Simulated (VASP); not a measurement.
# GaCuSe2 (P1) in VASP: single point with r2SCAN

Aim: the single point of GaCuSe2 with r2SCAN.

Everything below comes from runs of VASP 6.6.1. Logs are shortened: lines on timing, memory, paths and dates and some standing lists are left out, and cuts for length are marked.

## 1. The cell of the first run

The typed cell holds 4 atoms: a = 6.442 Å, b = 6.442 Å, c = 6.442 Å, α = 33.54°, β = 33.54°, γ = 33.54°.

## 2. Single point, r2SCAN

POSCAR

```
GaCuSe2
1.0
    1.8586133364      1.0730709102      6.0736082073
   -1.8586133364      1.0730709102      6.0736082073
    0.0000000000     -2.1461418201      6.0736082073
Cu Ga Se
1 1 2
Direct
    1.0149747895      0.0072848287     -0.0150497701
    0.5187467157      0.5171950213      0.4749914162
    0.2623846847      0.2035806301      0.2634969503
    0.7646283114      0.7988538271      0.6848210997
```

INCAR.step1

```
ALGO = Normal
EDIFF = 1E-4
ENCUT = 520
GGA = PE
ISMEAR = -1
LASPH = True
LCHARG = False
LREAL = False
LWAVE = True
NBANDS = 26
NELM = 80
PREC = Accurate
SIGMA = 0.069
```

INCAR.step2

```
ALGO = Normal
EDIFF = 1E-6
ENCUT = 520
ISIF = 2
ISMEAR = -1
ISTART = 1
LASPH = True
LCHARG = False
LMIXTAU = True
LREAL = False
LWAVE = False
METAGGA = R2SCAN
NBANDS = 26
NELM = 80
PREC = Accurate
SIGMA = 0.069
```

KPOINTS

```
k-points
0
Gamma
  4 4 4
```

Potentials or basis: VASP PAW PBE potentials, release 64 (Cu, Ga_d, Se).

The run is started by

```bash
$ cat potpaw_PBE.64/Cu/POTCAR potpaw_PBE.64/Ga_d/POTCAR potpaw_PBE.64/Se/POTCAR > POTCAR
$ cp INCAR.step1 INCAR
$ mpirun -np 1 vasp_std > vasp.out
$ cp INCAR.step2 INCAR
$ mpirun -np 1 vasp_std > vasp.out
```

OUTCAR:

```text
EDIFF = 1E-6
   ENCUT = 520
   ISIF = 2
   ISMEAR = -1
   ISTART = 1
   LASPH = True
   LREAL = False
   METAGGA = R2SCAN
   NELM = 80
   PREC = Accurate

 ion  position               nearest neighbor table
   1  0.015  0.007  0.985-   4 2.48   4 2.61   3 2.64   3 2.72   4 2.72
   2  0.519  0.517  0.475-   3 2.38   3 2.54   4 2.58   3 2.66   4 2.68   4 2.77
   3  0.262  0.204  0.263-   2 2.38   2 2.54   1 2.64   2 2.66   1 2.72
   4  0.765  0.799  0.685-   1 2.48   2 2.58   1 2.61   2 2.68   1 2.72   2 2.77

  LATTYP: Found a trigonal (rhomboedric) cell.
 ALAT       =     6.4416334395
 COS(alpha) =     0.8334992943

  Lattice vectors:

 A1 = (   1.8586133364,   1.0730709102,   6.0736082073)
 A2 = (  -1.8586133364,   1.0730709102,   6.0736082073)
 A3 = (   0.0000000000,  -2.1461418201,   6.0736082073)

Analysis of symmetry for initial positions (statically):
=====================================================================
 Subroutine PRICEL returns:
 Original cell was already a primitive cell.

 Routine SETGRP: Setting up the symmetry group for a
 trigonal (rhombohedral) supercell.

 Subroutine GETGRP returns: Found  1 space group operations
 (whereof  1 operations were pure point group operations)
 out of a pool of 12 trial point group operations.

The static configuration has the point symmetry C_1 .

Analysis of symmetry for dynamics (positions and initial velocities):
=====================================================================
 Subroutine PRICEL returns:
 Original cell was already a primitive cell.

 Routine SETGRP: Setting up the symmetry group for a
 trigonal (rhombohedral) supercell.

 Subroutine GETGRP returns: Found  1 space group operations
 (whereof  1 operations were pure point group operations)
 out of a pool of 12 trial point group operations.

The dynamic configuration has the point symmetry C_1 .

 Subroutine INISYM returns: Found  1 space group operations
 (whereof  1 operations are pure point group operations),
 and found     1 'primitive' translations

----------------------------------------------------------------------------------------

                                     Primitive cell

  volume of cell :      72.6801

  direct lattice vectors                    reciprocal lattice vectors
     1.858613336  1.073070910  6.073608207     0.269017762  0.155317477  0.054882258
    -1.858613336  1.073070910  6.073608207    -0.269017762  0.155317477  0.054882258
     0.000000000 -2.146141820  6.073608207     0.000000000 -0.310634954  0.054882258

  length of vectors
     6.441633439  6.441633439  6.441633439     0.315445934  0.315445934  0.315445934

  position of ions in fractional coordinates (direct lattice)
     0.014974790  0.007284829  0.984950230
     0.518746716  0.517195021  0.474991416
     0.262384685  0.203580630  0.263496950
     0.764628311  0.798853827  0.684821100

  ion indices of the primitive-cell ions
   primitive index   ion index
                 1           1
                 2           2
                 3           3
                 4           4

----------------------------------------------------------------------------------------

 KPOINTS: k-points

Automatic generation of k-mesh.
 Grid dimensions read from file:
 generate k-points for:    4    4    4

 Generating k-lattice:

  Cartesian coordinates                     Fractional coordinates (reciprocal lattice)
     0.067254440  0.038829369  0.013720565     0.250000000 -0.000000000  0.000000000
    -0.067254440  0.038829369  0.013720565    -0.000000000  0.250000000  0.000000000
     0.000000000 -0.077658739  0.013720565     0.000000000  0.000000000  0.250000000

  Length of vectors
     0.078861483  0.078861483  0.078861483

  Shift w.r.t. Gamma in fractional coordinates (k-lattice)
     0.000000000  0.000000000  0.000000000

 Subroutine IBZKPT returns following result:
 ===========================================

 Found     36 irreducible k-points:

 Following reciprocal coordinates:
            Coordinates               Weight
  0.000000  0.000000  0.000000      1.000000
  0.250000  0.000000  0.000000      2.000000
  0.000000  0.250000  0.000000      2.000000
  0.000000  0.000000  0.250000      2.000000
  0.500000  0.000000  0.000000      1.000000
  0.000000  0.500000  0.000000      1.000000
[... 16 lines left out ...]
  0.250000  0.250000  0.250000      2.000000
  0.500000  0.250000  0.250000      2.000000
 [... further k-points ...]
   k-points           NKPTS =     36   k-points in BZ     NKDIM =     36   number of bands    NBANDS=     26
   number of dos      NEDOS =    301   number of ions     NIONS =      4
   total plane-waves  NPLWV = 110592
   dimension x,y,z NGX =    48 NGY =   48 NGZ =   48
   dimension x,y,z NGXF=    96 NGYF=   96 NGZF=   96
   ions per type =               1   1   2
   NGX,Y,Z   is equivalent  to a cutoff of  12.39, 12.39, 12.39 a.u.
   NGXF,Y,Z  is equivalent  to a cutoff of  24.78, 24.78, 24.78 a.u.
 SYSTEM =  unknown system
   PREC   = accura    normal or accurate (medium, high low for compatibility)
   ISTART =      1    job   : 0-new  1-cont  2-samecut
   ICHARG =      0    charge: 1-file 2-atom 10-const
   ISPIN  =      1    spin polarized calculation?
   LNONCOLLINEAR =      F non collinear calculations
   LSORBIT =      F    spin-orbit coupling
   LASPH  =      T    aspherical Exc in radial PAW
   ENCUT  =  520.0 eV  38.22 Ry    6.18 a.u.  11.98 11.98 11.98*2*pi/ulx,y,z
   NELM   =     80;   NELMIN=  2; NELMDL=  0     # of ELM steps
   EDIFF  = 0.1E-05   stopping-criterion for ELM
   LREAL  =      F    real-space projection
   EDIFFG = 0.1E-04   stopping-criterion for IOM
   NSW    =      0    number of steps for IOM
   IBRION =     -1    ionic relax: 0-MD 1-quasi-New 2-CG
   NFREE  =      0    steps in history (QN), initial steepest desc. (CG)
   ISIF   =      2    stress and relaxation
   ISYM   =      2    0-nonsym 1-usesym 2-fastsym
   POTIM  = 0.5000    time-step for ionic-motion
   TEBEG  =    0.0;   TEEND  =   0.0 temperature during run
   PSTRESS=    0.0 pullay stress
   NELECT =      36.0000    total number of electrons
   NUPDOWN=      -1.0000    fix difference up-down
   EMIN   =  10.00;   EMAX   =-10.00  energy-range for DOS
   EFERMI =   0.00;   METHOD = LEGACY
   ISMEAR =    -1;   SIGMA  =   0.07  broadening in eV -4-tet -1-fermi 0-gaus
   EFERMI_NEDOS =   21; number of points for ismear=-14 and -15
   IALGO  =     38    algorithm
   IMIX   =      4    mixing-type and parameters
     AMIX     =   0.40;   BMIX     =  1.00
     AMIX_MAG =   1.60;   BMIX_MAG =  1.00
  volume/ion in A,a.u.               =      18.17       122.62
  Fermi-wavevector in a.u.,A,eV,Ry     =   1.295300  2.447763 22.827897  1.677803
  Thomas-Fermi vector in A             =   2.426829
   LORBIT       =      0    0 simple, 1 ext, 2 COOP (PROOUT), +10 PAW based schemes
   METAGGA = R2SCAN    functional components
   LHFCALC =     F    Hartree Fock is set to
   AEXX    =    0.0000 exact exchange contribution
   IVDW    =     0    specifies the selected vdW correction
   LEPSILON=     F    determine dielectric tensor
   LRPA    =     F    only Hartree local field effects (RPA)
 non-spin polarized calculation
  energy-cutoff  :      520.00
  volume of cell :       72.68
 maximum number of plane-waves:      1975
   NGX = 23   NGY = 23   NGZ = 23

 number of electron      36.0000007 magnetization

 Free energy of the ion-electron system (eV)
  ---------------------------------------------------
  ext. energy  EPLUGINS =         0.00000000
  ---------------------------------------------------
  free energy    TOTEN  =       -51.92625462 eV

  energy without entropy =      -51.89985193  energy(sigma->0) =      -51.91305327

 E-fermi :   5.4615     XC(G=0): -11.4169

 val. band max:        5.4510690754   @ k =  -0.2500   0.2500   0.2500
 cond. band min:       5.4639020681   @ k =   0.0000   0.5000   0.5000
 fundamental gap:      0.0128329927
 Fermi energy:         5.4615038031

 k-point     1 :       0.0000    0.0000    0.0000
  band No.  band energies     occupation
      1     -10.4899      2.00000
      2     -10.3187      2.00000
      3     -10.2781      2.00000
      4     -10.2432      2.00000
      5     -10.2273      2.00000
      6     -10.0098      2.00000
[... 18 lines left out ...]
     25      14.0608      0.00000
     26      14.2038      0.00000

 k-point     2 :       0.2500    0.0000    0.0000
  band No.  band energies     occupation
      1     -10.5116      2.00000
      2     -10.3363      2.00000
      3     -10.2587      2.00000
      4     -10.2488      2.00000
      5     -10.2149      2.00000
      6      -9.4406      2.00000
[... 18 lines left out ...]
     25      13.7215      0.00000
     26      14.7475      0.00000

 k-point     3 :       0.0000    0.2500    0.0000
  band No.  band energies     occupation
      1     -10.5145      2.00000
      2     -10.3137      2.00000
      3     -10.2699      2.00000
      4     -10.2369      2.00000
      5     -10.2145      2.00000
      6      -9.4973      2.00000
[... 18 lines left out ...]
     25      14.0182      0.00000
     26      14.6206      0.00000

 k-point     4 :       0.0000    0.0000    0.2500
  band No.  band energies     occupation
      1     -10.5401      2.00000
      2     -10.3154      2.00000
      3     -10.2534      2.00000
      4     -10.2412      2.00000
      5     -10.2295      2.00000
      6      -9.4115      2.00000
[... 18 lines left out ...]
     25      13.7668      0.00000
     26      14.5102      0.00000

 k-point     5 :       0.5000    0.0000    0.0000
  band No.  band energies     occupation
      1     -10.6071      2.00000
      2     -10.3195      2.00000
      3     -10.2652      2.00000
      4     -10.2358      2.00000
      5     -10.1934      2.00000
      6      -8.3637      2.00000
[... 18 lines left out ...]
     25      14.3936      0.00000
     26      14.5710      0.00000

 k-point     6 :       0.0000    0.5000    0.0000
  band No.  band energies     occupation
      1     -10.6185      2.00000
      2     -10.3053      2.00000
      3     -10.2771      2.00000
      4     -10.2198      2.00000
      5     -10.1933      2.00000
      6      -8.5022      2.00000
[... 427 lines left out ...]
 k-point    21 :       0.5000    0.0000    0.5000
  band No.  band energies     occupation
      1     -10.6222      2.00000
      2     -10.3052      2.00000
      3     -10.2772      2.00000
      4     -10.2198      2.00000
      5     -10.1933      2.00000
      6      -8.4673      2.00000
[... 18 lines left out ...]
     25      16.8722      0.00000
     26      17.2135      0.00000

 k-point    22 :       0.0000    0.5000    0.5000
  band No.  band energies     occupation
      1     -10.6014      2.00000
      2     -10.3194      2.00000
      3     -10.2653      2.00000
      4     -10.2356      2.00000
      5     -10.1933      2.00000
      6      -8.4479      2.00000
[... 18 lines left out ...]
     25      17.1519      0.00000
     26      17.4948      0.00000

 k-point    23 :       0.2500    0.2500    0.2500
  band No.  band energies     occupation
      1     -10.4562      2.00000
      2     -10.3186      2.00000
      3     -10.2783      2.00000
      4     -10.2432      2.00000
      5     -10.2271      2.00000
      6      -9.9100      2.00000
[... 18 lines left out ...]
     25      13.5275      0.00000
     26      13.9412      0.00000

 k-point    24 :       0.5000    0.2500    0.2500
  band No.  band energies     occupation
      1     -10.5166      2.00000
      2     -10.3343      2.00000
      3     -10.2591      2.00000
      4     -10.2486      2.00000
      5     -10.2149      2.00000
      6      -9.2529      2.00000
[... 18 lines left out ...]
     25      13.4497      0.00000
     26      14.9703      0.00000

 [... further k-points ...]
[... 5 lines left out ...]
  --------------------------------------------------------------------------------------
  -------------------------------------------------------------------------------------
  Total        1.5378731      0.7890031      1.4637248     -0.4233012      1.0264463     -0.6718447
  in kB       33.9012407     17.3929710     32.2666977     -9.3313523     22.6272259    -14.8103045
  external PRESSURE =      27.8536365 kB  Pullay stress =       0.0000000 kB

 VOLUME and BASIS-vectors are now :
 -----------------------------------------------------------------------------
  energy-cutoff  :      520.00
  volume of cell :       72.68
      direct lattice vectors                 reciprocal lattice vectors
     1.858613336  1.073070910  6.073608207     0.269017762  0.155317477  0.054882258
    -1.858613336  1.073070910  6.073608207    -0.269017762  0.155317477  0.054882258
     0.000000000 -2.146141820  6.073608207     0.000000000 -0.310634954  0.054882258

 POSITION                                       TOTAL-FORCE (eV/Angst)
 -----------------------------------------------------------------------------------
      0.01429     -2.08996      6.11740        -0.019547      0.162278      0.031626
      0.00288      0.09224      9.17682         0.470353     -0.427827     -0.978449
      0.10929     -0.06549      4.43047        -0.438011      0.432936      1.304337
     -0.06361      0.20800     13.65531        -0.012795     -0.167386     -0.357514
 -----------------------------------------------------------------------------------
    total drift:                                0.000679     -0.000164      0.010496

  FREE ENERGIE OF THE ION-ELECTRON SYSTEM (eV)
  ---------------------------------------------------
  free  energy   TOTEN  =       -51.9262546237 eV

  energy  without entropy=      -51.8998519261  energy(sigma->0) =      -51.91305327
```

Wall time 4.9 min (1 thread of Intel Xeon 6975P-C (Granite Rapids), shared host); peak memory 0.39 GiB.

What came out:

- Free energy: -51.9263 eV
- Pressure: 2.8 GPa
- Largest force: 1.442 eV/Å
- Band gap on the k mesh: zero (bands 18 and 19 overlap by 0.41 eV)

Forces in eV/Å, atoms in the order of the input:
```
Cu  -0.020  0.162  0.032
Ga   0.470 -0.428 -0.978
Se  -0.438  0.433  1.304
Se  -0.013 -0.167 -0.358
```

Stress tensor (GPa, compression positive):
```
 3.39 -0.93 -1.48
-0.93  1.74  2.26
-1.48  2.26  3.23
```

Levels at points of the mesh, in eV from the Fermi level:
```tsv
k point	band 15	band 16	band 17	band 18	band 19	band 20	band 21	band 22
(0.00, 0.00, 0.00)	-1.23	-1.10	-0.25	-0.09	0.60	2.93	3.90	4.79
(0.50, 0.00, 0.00)	-1.97	-1.84	-1.33	-1.22	0.53	2.09	5.56	6.06
(0.00, 0.50, 0.00)	-1.95	-1.82	-1.36	-1.21	0.41	2.13	5.55	6.63
(0.00, 0.00, 0.50)	-1.98	-1.89	-1.39	-1.15	0.27	2.03	5.39	6.80
(0.50, 0.50, 0.00)	-2.07	-1.98	-1.37	-0.23	0.10	3.02	4.40	4.72
(0.50, 0.00, 0.50)	-2.14	-1.96	-1.42	0.01	0.39	3.33	4.49	4.78
(0.00, 0.50, 0.50)	-2.08	-1.98	-1.41	0.00	0.08	2.96	4.41	4.84
(0.50, 0.50, 0.50)	-1.51	-1.45	-0.57	0.03	2.27	3.39	4.63	5.52
```

Caveat: the k points lie up to 0.50 Å⁻¹ apart; the atoms stand as in a frame of molecular dynamics; semilocal functionals underestimate gaps, and a narrow one can read as zero; the PAW data sets were made with another functional, which shifts forces and pressure a little. With open d or f shells a metallic result of r2SCAN can be an artefact of self-interaction; +U or a hybrid may open a gap.
